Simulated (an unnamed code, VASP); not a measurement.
One calculation of HC12, two programs

The input INCAR:

```
SYSTEM = HC12
ALGO = Normal
DIPOL = 0.5 0.5 0.288
EDIFF = 1E-6
ENCUT = 520
GGA = PE
IDIPOL = 3
ISIF = 2
ISMEAR = 0
LASPH = .True.
LCHARG = .False.
LDIPOL = .True.
LREAL = Auto
LWAVE = .False.
NBANDS = 68
NELM = 60
PREC = Accurate
SIGMA = 0.05
```

File KPOINTS:

```
k-points
0
Gamma
  5 5 1
  0 0 0
```

File POSCAR:

```
HC12
1.0
    5.0509324483      0.0000000000      0.0000000000
    0.0000000000      5.0509324483      0.0000000000
    0.0000000000      0.0000000000     22.3754933530
C H
24 2
Direct
    0.0000000000      0.2500000000      0.1787670080
    0.0000000000      0.7500000000      0.1787670080
    0.5000000000      0.2500000000      0.1787670080
    0.5000000000      0.7500000000      0.1787670080
    0.0000000000      0.0000000000      0.2186716990
    0.0000000000      0.5000000000      0.2186716990
    0.5000000000      0.0000000000      0.2186716990
    0.5000000000      0.5000000000      0.2186716990
    0.2500000000      0.0000000000      0.2585763899
    0.2500000000      0.5000000000      0.2585763899
    0.7500000000      0.0000000000      0.2585763899
    0.7500000000      0.5000000000      0.2585763899
    0.2500000000      0.2500000000      0.2976014419
    0.2500000000      0.7500000000      0.2976014419
    0.7500000000      0.2500000000      0.2976014419
    0.7500000000      0.7500000000      0.2976014419
    0.0000000000      0.2500000000      0.3394883053
    0.0000000000      0.7500000000      0.3394883053
    0.5000000000      0.2500000000      0.3394883053
    0.5000000000      0.7500000000      0.3394883053
    0.0000000000      0.0000000000      0.3743154719
    0.0000000000      0.5000000000      0.3743154719
    0.5000000000      0.0000000000      0.3743154719
    0.5000000000      0.5000000000      0.3743154719
    0.8830908934      0.3750000000      0.4087281209
    1.1169091066      0.3750000000      0.4087281209
```

Input for the unnamed code:

```yaml
crystal:
  lattice:
    - [5.0509324483, 0.0, 0.0]
    - [0.0, 5.0509324483, 0.0]
    - [0.0, 0.0, 22.375493353]
  atoms:
    - { symbol: C, position: [0.0, 0.25, 0.178767008] }
    - { symbol: C, position: [0.0, 0.75, 0.178767008] }
    - { symbol: C, position: [0.5, 0.25, 0.178767008] }
    - { symbol: C, position: [0.5, 0.75, 0.178767008] }
    - { symbol: C, position: [0.0, 0.0, 0.218671699] }
    - { symbol: C, position: [0.0, 0.5, 0.218671699] }
    - { symbol: C, position: [0.5, 0.0, 0.218671699] }
    - { symbol: C, position: [0.5, 0.5, 0.218671699] }
    - { symbol: C, position: [0.25, 0.0, 0.2585763899] }
    - { symbol: C, position: [0.25, 0.5, 0.2585763899] }
    - { symbol: C, position: [0.75, 0.0, 0.2585763899] }
    - { symbol: C, position: [0.75, 0.5, 0.2585763899] }
    - { symbol: C, position: [0.25, 0.25, 0.2976014419] }
    - { symbol: C, position: [0.25, 0.75, 0.2976014419] }
    - { symbol: C, position: [0.75, 0.25, 0.2976014419] }
    - { symbol: C, position: [0.75, 0.75, 0.2976014419] }
    - { symbol: C, position: [0.0, 0.25, 0.3394883053] }
    - { symbol: C, position: [0.0, 0.75, 0.3394883053] }
    - { symbol: C, position: [0.5, 0.25, 0.3394883053] }
    - { symbol: C, position: [0.5, 0.75, 0.3394883053] }
    - { symbol: C, position: [0.0, 0.0, 0.3743154719] }
    - { symbol: C, position: [0.0, 0.5, 0.3743154719] }
    - { symbol: C, position: [0.5, 0.0, 0.3743154719] }
    - { symbol: C, position: [0.5, 0.5, 0.3743154719] }
    - { symbol: H, position: [0.8830908934, 0.375, 0.4087281209] }
    - { symbol: H, position: [1.1169091066, 0.375, 0.4087281209] }
basis:
  ecutwfc: 420
kpoints:
  mp_grid: { grid: [5, 5, 1] }
hamiltonian:
  xc: pbe
  pseudopotentials: { kind: paw, paw: { folder: soft_1 } }
scf:
  occupations: { method: gaussian, width: 0.05 }
output:
  forces: true
  eigenvalues: true
efield:
  axis: 3
  dipole_correction: true
  ramp_width: 0.04
```

Alike in both runs: task single point; functional PBE; k mesh 5 × 5 × 1; occupations gaussian, width 0.05 eV; no spin polarisation.

|  | VASP | unnamed code |
| --- | --- | --- |
| version | VASP 6.6.1 | unnamed code |
| potentials or method | VASP PAW PBE potentials, release 64 (C, H) | scalar-relativistic, plane waves, PAW |
| plane-wave cutoff (eV) | 520 | 420 |
| valence electrons in the cell | 98 | 98 |

|  | VASP | unnamed code | unnamed code less VASP |
| --- | --- | --- | --- |
| gap on the k mesh at the Fermi level (eV) | none | none | - |
| rms of the force components (eV/Å) | 1.170 | 1.174 | +0.0041 |

Atom by atom the forces differ by 0.014 eV/Å (rms over components). A gap of «none» marks a metal or a gap that the smearing closes.

Cost of the runs:

|  | unnamed code | VASP |
| --- | --- | --- |
| wall time | 43 s | not given |
| run on | 2 threads | 1 core |
| processor | Arm Neoverse N1 | Intel Xeon 6975P-C (Granite Rapids) |
| launch command | `dft run input.yaml --threads 2 --pin off --max-ram 6144MiB --backend cpu --events-out ev --progress --plain --runs-dir out` | `mpirun -np 1 vasp_std > vasp.out` |

Each run was timed once on a shared host, so it is rough. A time includes anything else that the run computed. The unnamed code was a development build. These times show the scale of the cost.
